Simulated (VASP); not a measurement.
# LiTmH4 (P4mm) in VASP: single point with PBE

Aim: the single point of LiTmH4 with PBE.

Program: VASP 6.6.1. These are calculated values, not measurements. Logs are shortened: lines on timing, memory, paths and dates and some standing lists are left out, and cuts for length are marked.

### 1 The cell of the first run

The structure is tetragonal, space group P4mm (No. 99). Conventional cell: a = 3.561 Å, b = 3.561 Å, c = 6.667 Å, α = 90.00°, β = 90.00°, γ = 90.00°. Within 2.1 Å of Li (site symmetry 4mm) lie 1 H at 1.57 Å. Within 2.5 Å of Tm (site symmetry 4mm) lie 5 H at 1.90 to 1.98 Å. Within 2.6 Å of H (site symmetry 2mm) lie 2 Tm at 1.98 Å and 6 H at 2.06 to 2.52 Å. Within 2.1 Å of H (site symmetry 4mm) lie 1 Li at 1.57 Å and 1 Tm at 1.90 Å and 4 H at 2.06 Å. H (site symmetry 4mm) has 4 Tm at 2.97 Å and 4 Li at 3.00 Å and 8 H at 3.01 to 3.56 Å within 3.9 Å.

### 2 Single point, PBE

Input file INCAR:

```
ALGO = Normal
EDIFF = 1E-6
ENCUT = 750
GGA = PE
GGA_COMPAT = F
ISIF = 2
ISMEAR = 0
LASPH = T
LCHARG = F
LMAXMIX = 6
LREAL = F
LWAVE = F
NBANDS = 24
NELM = 200
PREC = Accurate
SIGMA = 0.15
```

Input file KPOINTS:

```
k-points
0
Gamma
  3 3 2
```

Input file POSCAR:

```
LiTmH4
1.0
    3.5613282680      0.0000000000      0.0000000000
    0.0000000000      3.5613282680      0.0000000000
    0.0000000000      0.0000000000      6.6671707159
Li Tm H
1 1 4
Direct
    0.5000000000      0.5000000000      0.7034036628
    0.5000000000      0.5000000000      0.1835863731
    0.5000000000      0.0000000000      0.3124516241
    0.0000000000      0.5000000000      0.3124516241
    0.5000000000      0.5000000000      0.4686396043
    0.0000000000      0.0000000000     -0.0514738884
```

Potentials or basis: VASP PAW PBE potentials, release 64 (Li_sv, Tm, H).

The run is started by

```bash
cat potpaw_PBE.64/Li_sv/POTCAR potpaw_PBE.64/Tm/POTCAR potpaw_PBE.64/H/POTCAR > POTCAR
mpirun -np 1 vasp_std > vasp.out
```

OUTCAR:

```text
EDIFF = 1E-6
   ENCUT = 750
   GGA = PE
   ISIF = 2
   ISMEAR = 0
   LASPH = T
   LREAL = F
   NELM = 200
   PREC = Accurate

 ion  position               nearest neighbor table
   1  0.500  0.500  0.703-   5 1.57   2 3.20
   2  0.500  0.500  0.184-   5 1.90   4 1.98   3 1.98   3 1.98   4 1.98   1 3.20
   3  0.500  0.000  0.312-   2 1.98   2 1.98
   4  0.000  0.500  0.312-   2 1.98   2 1.98
   5  0.500  0.500  0.469-   1 1.57   2 1.90
   6  0.000  0.000  0.949-

  LATTYP: Found a simple tetragonal cell.
 ALAT       =     3.5613282680
 C/A-ratio  =     1.8721022647

  Lattice vectors:

 A1 = (   3.5613282680,   0.0000000000,   0.0000000000)
 A2 = (   0.0000000000,   3.5613282680,   0.0000000000)
 A3 = (   0.0000000000,   0.0000000000,   6.6671707159)

Analysis of symmetry for initial positions (statically):
=====================================================================
 Subroutine PRICEL returns:
 Original cell was already a primitive cell.

 Routine SETGRP: Setting up the symmetry group for a
 simple tetragonal supercell.

 Subroutine GETGRP returns: Found  8 space group operations
 (whereof  8 operations were pure point group operations)
 out of a pool of 16 trial point group operations.

The static configuration has the point symmetry C_4v.

Analysis of symmetry for dynamics (positions and initial velocities):
=====================================================================
 Subroutine PRICEL returns:
 Original cell was already a primitive cell.

 Routine SETGRP: Setting up the symmetry group for a
 simple tetragonal supercell.

 Subroutine GETGRP returns: Found  8 space group operations
 (whereof  8 operations were pure point group operations)
 out of a pool of 16 trial point group operations.

The dynamic configuration has the point symmetry C_4v.

 Subroutine INISYM returns: Found  8 space group operations
 (whereof  8 operations are pure point group operations),
 and found     1 'primitive' translations

----------------------------------------------------------------------------------------

                                     Primitive cell

  volume of cell :      84.5601

  direct lattice vectors                    reciprocal lattice vectors
     3.561328268  0.000000000  0.000000000     0.280794110  0.000000000  0.000000000
     0.000000000  3.561328268  0.000000000     0.000000000  0.280794110  0.000000000
     0.000000000  0.000000000  6.667170716     0.000000000  0.000000000  0.149988660

  length of vectors
     3.561328268  3.561328268  6.667170716     0.280794110  0.280794110  0.149988660

  position of ions in fractional coordinates (direct lattice)
     0.500000000  0.500000000  0.703403663
     0.500000000  0.500000000  0.183586373
     0.500000000  0.000000000  0.312451624
     0.000000000  0.500000000  0.312451624
     0.500000000  0.500000000  0.468639604
     0.000000000  0.000000000  0.948526112

  ion indices of the primitive-cell ions
   primitive index   ion index
                 1           1
                 2           2
                 3           3
                 4           4
                 5           5
                 6           6

----------------------------------------------------------------------------------------

 KPOINTS: k-points

Automatic generation of k-mesh.
 Grid dimensions read from file:
 generate k-points for:    3    3    2

 Generating k-lattice:

  Cartesian coordinates                     Fractional coordinates (reciprocal lattice)
     0.093598037  0.000000000  0.000000000     0.333333333  0.000000000  0.000000000
     0.000000000  0.093598037  0.000000000     0.000000000  0.333333333  0.000000000
     0.000000000  0.000000000  0.074994330     0.000000000  0.000000000  0.500000000

  Length of vectors
     0.093598037  0.093598037  0.074994330

  Shift w.r.t. Gamma in fractional coordinates (k-lattice)
     0.000000000  0.000000000  0.000000000

 Subroutine IBZKPT returns following result:
 ===========================================

 Found      6 irreducible k-points:

 Following reciprocal coordinates:
            Coordinates               Weight
  0.000000  0.000000  0.000000      1.000000
  0.333333  0.000000  0.000000      4.000000
  0.333333  0.333333  0.000000      4.000000
  0.000000  0.000000  0.500000      1.000000
  0.333333  0.000000  0.500000      4.000000
  0.333333  0.333333  0.500000      4.000000
   k-points           NKPTS =      6   k-points in BZ     NKDIM =      6   number of bands    NBANDS=     24
   number of dos      NEDOS =    301   number of ions     NIONS =      6
   total plane-waves  NPLWV =  61440
   dimension x,y,z NGX =    32 NGY =   32 NGZ =   60
   dimension x,y,z NGXF=    64 NGYF=   64 NGZF=  120
   ions per type =               1   1   4
   NGX,Y,Z   is equivalent  to a cutoff of  14.94, 14.94, 14.96 a.u.
   NGXF,Y,Z  is equivalent  to a cutoff of  29.88, 29.88, 29.92 a.u.
 SYSTEM =  unknown system
   PREC   = accura    normal or accurate (medium, high low for compatibility)
   ISTART =      0    job   : 0-new  1-cont  2-samecut
   ICHARG =      2    charge: 1-file 2-atom 10-const
   ISPIN  =      1    spin polarized calculation?
   LNONCOLLINEAR =      F non collinear calculations
   LSORBIT =      F    spin-orbit coupling
   LASPH  =      T    aspherical Exc in radial PAW
   ENCUT  =  750.0 eV  55.12 Ry    7.42 a.u.   7.95  7.95 14.89*2*pi/ulx,y,z
   NELM   =    200;   NELMIN=  2; NELMDL= -5     # of ELM steps
   EDIFF  = 0.1E-05   stopping-criterion for ELM
   LREAL  =      F    real-space projection
   EDIFFG = 0.1E-04   stopping-criterion for IOM
   NSW    =      0    number of steps for IOM
   IBRION =     -1    ionic relax: 0-MD 1-quasi-New 2-CG
   NFREE  =      0    steps in history (QN), initial steepest desc. (CG)
   ISIF   =      2    stress and relaxation
   ISYM   =      2    0-nonsym 1-usesym 2-fastsym
   POTIM  = 0.5000    time-step for ionic-motion
   TEBEG  =    0.0;   TEEND  =   0.0 temperature during run
   PSTRESS=    0.0 pullay stress
   NELECT =      30.0000    total number of electrons
   NUPDOWN=      -1.0000    fix difference up-down
   EMIN   =  10.00;   EMAX   =-10.00  energy-range for DOS
   EFERMI =   0.00;   METHOD = LEGACY
   ISMEAR =     0;   SIGMA  =   0.15  broadening in eV -4-tet -1-fermi 0-gaus
   EFERMI_NEDOS =   21; number of points for ismear=-14 and -15
   IALGO  =     38    algorithm
   IMIX   =      4    mixing-type and parameters
     AMIX     =   0.40;   BMIX     =  1.00
     AMIX_MAG =   1.60;   BMIX_MAG =  1.00
  volume/ion in A,a.u.               =      14.09        95.11
  Fermi-wavevector in a.u.,A,eV,Ry     =   1.158938  2.190074 18.274480  1.343136
  Thomas-Fermi vector in A             =   2.295535
   LORBIT       =      0    0 simple, 1 ext, 2 COOP (PROOUT), +10 PAW based schemes
   GGA     = PE    functional components
   LHFCALC =     F    Hartree Fock is set to
   AEXX    =    0.0000 exact exchange contribution
   IVDW    =     0    specifies the selected vdW correction
   LEPSILON=     F    determine dielectric tensor
   LRPA    =     F    only Hartree local field effects (RPA)
 non-spin polarized calculation
 Gauss-broadening in eV      SIGMA  =   0.15
  energy-cutoff  :      750.00
  volume of cell :       84.56
 maximum number of plane-waves:      3944
 NGX is ok and might be reduce to    32
   NGX = 15   NGY = 15   NGZ = 29

 number of electron      30.0000006 magnetization

 Free energy of the ion-electron system (eV)
  ---------------------------------------------------
  ext. energy  EPLUGINS =         0.00000000
  ---------------------------------------------------
  free energy    TOTEN  =       -17.78765950 eV

  energy without entropy =      -17.60811717  energy(sigma->0) =      -17.69788834

 E-fermi :  -0.8560     XC(G=0):  -7.7101

 val. band max:       -0.8795761044   @ k =   0.3333   0.0000   0.5000
 cond. band min:      -0.8157493781   @ k =   0.3333   0.3333   0.5000
 fundamental gap:      0.0638267263
 Fermi energy:        -0.8559753724

 k-point     1 :       0.0000    0.0000    0.0000
  band No.  band energies     occupation
      1     -49.9016      2.00000
      2     -47.7299      2.00000
      3     -23.2908      2.00000
      4     -22.9383      2.00000
      5     -22.9383      2.00000
      6      -6.2174      2.00000
      7      -3.7154      2.00000
      8      -2.5484      2.00000
      9      -2.3385      2.00000
     10      -1.1192      1.98693
     11      -1.1192      1.98693
     12      -1.0927      1.97436
     13      -1.0871      1.97068
     14      -1.0871      1.97068
     15      -0.9945      1.80859
     16      -0.9618      1.68180
     17       3.0448      0.00000
     18       3.7873      0.00000
     19       4.7711      0.00000
     20       4.7711      0.00000
     21       6.5639      0.00000
     22       6.8821      0.00000
     23       7.0468      0.00000
     24       7.0468      0.00000

 k-point     2 :       0.3333    0.0000    0.0000
  band No.  band energies     occupation
      1     -49.8920      2.00000
      2     -47.7293      2.00000
      3     -23.2605      2.00000
      4     -23.2070      2.00000
      5     -22.9199      2.00000
      6      -4.9986      2.00000
      7      -3.4086      2.00000
      8      -2.4102      2.00000
      9      -1.9627      2.00000
     10      -1.1552      1.99521
     11      -1.1129      1.98458
     12      -1.1128      1.98455
     13      -1.0528      1.93656
     14      -1.0079      1.84792
     15      -0.9786      1.75218
     16      -0.9181      1.44211
     17       1.3129      0.00000
     18       2.4696      0.00000
     19       4.9123      0.00000
     20       4.9336      0.00000
     21       5.1742      0.00000
     22       5.5585      0.00000
     23       6.7901      0.00000
     24       7.9865      0.00000

 k-point     3 :       0.3333    0.3333    0.0000
  band No.  band energies     occupation
      1     -49.8825      2.00000
      2     -47.7288      2.00000
      3     -23.2328      2.00000
      4     -23.1838      2.00000
      5     -23.1795      2.00000
      6      -3.8300      2.00000
      7      -2.9563      2.00000
      8      -2.1097      2.00000
      9      -1.7736      2.00000
     10      -1.1523      1.99480
     11      -1.1460      1.99374
     12      -1.0806      1.96584
     13      -1.0763      1.96220
     14      -1.0077      1.84733
     15      -0.8138      0.69068
     16      -0.7586      0.35872
     17       1.4890      0.00000
     18       2.1310      0.00000
     19       2.9036      0.00000
     20       3.3760      0.00000
     21       4.2301      0.00000
     22       4.3568      0.00000
     23       7.7701      0.00000
     24       8.5576      0.00000

 k-point     4 :       0.0000    0.0000    0.5000
  band No.  band energies     occupation
      1     -49.9016      2.00000
      2     -47.7300      2.00000
      3     -23.2905      2.00000
      4     -22.9383      2.00000
      5     -22.9383      2.00000
      6      -6.0609      2.00000
      7      -4.2704      2.00000
      8      -2.5465      2.00000
      9      -1.9877      2.00000
     10      -1.1188      1.98677
     11      -1.1188      1.98677
     12      -1.0870      1.97059
     13      -1.0870      1.97059
     14      -0.9945      1.80861
     15      -0.9660      1.70029
     16      -0.9609      1.67737
     17       2.2629      0.00000
     18       4.5472      0.00000
     19       4.5472      0.00000
     20       5.4613      0.00000
     21       6.8829      0.00000
     22       7.1094      0.00000
     23       7.1611      0.00000
     24       8.0414      0.00000

 k-point     5 :       0.3333    0.0000    0.5000
  band No.  band energies     occupation
      1     -49.8920      2.00000
      2     -47.7294      2.00000
      3     -23.2602      2.00000
      4     -23.2070      2.00000
      5     -22.9199      2.00000
      6      -4.8629      2.00000
      7      -3.7208      2.00000
      8      -2.3905      2.00000
      9      -1.9020      2.00000
     10      -1.1555      1.99526
     11      -1.1132      1.98470
     12      -1.1124      1.98439
     13      -1.0528      1.93650
     14      -1.0079      1.84806
     15      -0.9737      1.73312
     16      -0.8796      1.17608
     17       0.9929      0.00000
     18       3.1400      0.00000
     19       4.4572      0.00000
     20       4.9174      0.00000
     21       5.0262      0.00000
     22       6.4098      0.00000
     23       7.8478      0.00000
     24       8.2093      0.00000

 k-point     6 :       0.3333    0.3333    0.5000
  band No.  band energies     occupation
      1     -49.8825      2.00000
      2     -47.7288      2.00000
      3     -23.2325      2.00000
      4     -23.1838      2.00000
      5     -23.1794      2.00000
      6      -3.7071      2.00000
      7      -3.1472      2.00000
      8      -2.1179      2.00000
      9      -1.7744      2.00000
     10      -1.1503      1.99448
     11      -1.1433      1.99325
     12      -1.0809      1.96603
     13      -1.0798      1.96518
     14      -1.0105      1.85495
     15      -0.8157      0.70450
     16      -0.7822      0.48684
     17       1.2103      0.00000
     18       1.9546      0.00000
     19       3.1105      0.00000
     20       3.7717      0.00000
     21       4.6100      0.00000
     22       5.2005      0.00000
     23       7.4976      0.00000
     24       7.5192      0.00000

------------------------ aborting loop because EDIFF is reached ----------------------------------------

  FORCE on cell =-STRESS in cart. coord.  units (eV):
  Direction    XX          YY          ZZ          XY          YZ          ZX
  --------------------------------------------------------------------------------------
  -------------------------------------------------------------------------------------
  Total        0.1788705      0.1788705      1.4520334      0.0000000      0.0000000      0.0000000
  in kB        3.3890941      3.3890941     27.5119635      0.0000000      0.0000000      0.0000000
  external PRESSURE =      11.4300506 kB  Pullay stress =       0.0000000 kB

 VOLUME and BASIS-vectors are now :
 -----------------------------------------------------------------------------
  energy-cutoff  :      750.00
  volume of cell :       84.56
      direct lattice vectors                 reciprocal lattice vectors
     3.561328268  0.000000000  0.000000000     0.280794110  0.000000000  0.000000000
     0.000000000  3.561328268  0.000000000     0.000000000  0.280794110  0.000000000
     0.000000000  0.000000000  6.667170716     0.000000000  0.000000000  0.149988660

 POSITION                                       TOTAL-FORCE (eV/Angst)
 -----------------------------------------------------------------------------------
      1.78066      1.78066      4.68971        -0.000000      0.000000      0.210131
      1.78066      1.78066      1.22400        -0.000000     -0.000000     -0.740797
      1.78066      0.00000      2.08317        -0.000000      0.000000      0.201657
      0.00000      1.78066      2.08317         0.000000      0.000000      0.201657
      1.78066      1.78066      3.12450        -0.000000      0.000000      0.157080
      0.00000      0.00000      6.32399        -0.000000      0.000000     -0.029727
 -----------------------------------------------------------------------------------
    total drift:                                0.000000     -0.000000      0.001207

  FREE ENERGIE OF THE ION-ELECTRON SYSTEM (eV)
  ---------------------------------------------------
  free  energy   TOTEN  =       -17.7876595029 eV

  energy  without entropy=      -17.6081171675  energy(sigma->0) =      -17.69788834
```

Wall time 88 s (1 thread of Intel Xeon Platinum 8488C (Sapphire Rapids), shared host); peak memory 0.25 GiB.

Results:

| Property | Result |
| --- | --- |
| Free energy | -17.7877 eV |
| Pressure | 1.1 GPa |
| Largest force | 0.741 eV/Å |
| Band gap on the k mesh | zero (band 15 reaches -0.81 eV, above the bottom of band 16 at -0.96 eV) |

Forces in eV/Å, atoms in the order of the input:
```
Li   0.000  0.000  0.210
Tm   0.000  0.000 -0.741
H    0.000  0.000  0.202
H    0.000  0.000  0.202
H    0.000  0.000  0.157
H    0.000  0.000 -0.030
```

Stress tensor (GPa, compression positive):
```
0.34 0.00 0.00
0.00 0.34 0.00
0.00 0.00 2.75
```

Caveat: the k points lie up to 0.59 Å⁻¹ apart; spin-orbit coupling is left out, which moves the levels of the heavy elements; without U or exact exchange the f levels are misplaced, which can close gaps and shift moments and volumes.
